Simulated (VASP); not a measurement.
Crystal: FeTePb2F6.

```
CELL_PARAMETERS angstrom
0.00000 4.11876 4.11876
4.11876 0.00000 4.11876
4.11876 4.11876 0.00000
ATOMIC_POSITIONS crystal
F 0.73920 0.26080 0.26080
F 0.26080 0.73920 0.26080
F 0.26080 0.73920 0.73920
F 0.73920 0.26080 0.73920
F 0.26080 0.26080 0.73920
F 0.73920 0.73920 0.26080
Pb 0.25000 0.25000 0.25000
Pb 0.75000 0.75000 0.75000
Te 0.50000 0.50000 0.50000
Fe 0.00000 0.00000 0.00000
```

Base run:

```yaml
Program: VASP 6.6.1
Functional: PBE
Potentials_or_basis: VASP PAW PBE potentials, release 64 (F, Pb_d, Te, Fe)
Cutoff: 600 eV
k_mesh: 4 × 4 × 4
Occupations: fermi-dirac, width 0.1 eV
Spin: no spin polarisation
```

Its results: band gap on the k mesh zero (bands 42 and 43 overlap by 0.68 eV); pressure 28.2 GPa; largest force 3.526 eV/Å.

The run is repeated on the same cell with these changes: functional from PBE to PBEsol. What comes out?

Band gap on the k mesh zero (bands 42 and 43 overlap by 0.64 eV); pressure 22.8 GPa; largest force 3.415 eV/Å.

PBEsol binds more tightly than PBE, so the same cell stands under less pressure.

Caveats: the cell stands under pressure; spin-orbit coupling is left out, which moves the levels of the heavy elements; the run has no spin polarisation; semilocal functionals often make such compounds metallic where correlation or magnetic order opens a gap, which also shifts bond lengths; forces of over 1 eV/Å act on the atoms, so gaps and moduli don't describe the material at rest (at least some runs); the PAW data sets were made with another functional, which shifts forces and pressure a little (at least some runs).

Wall time of the runs with 10 atoms in the input: PBEsol single point, 2.6 min; PBE single point, 2.6 min. They ran on one MPI rank of Intel Xeon 8481C. Launch command: `mpirun -np 1 vasp_std > vasp.out`. The times give a sense of scale, and aren't a controlled comparison. The hosts were shared with other jobs, which can slow a run.
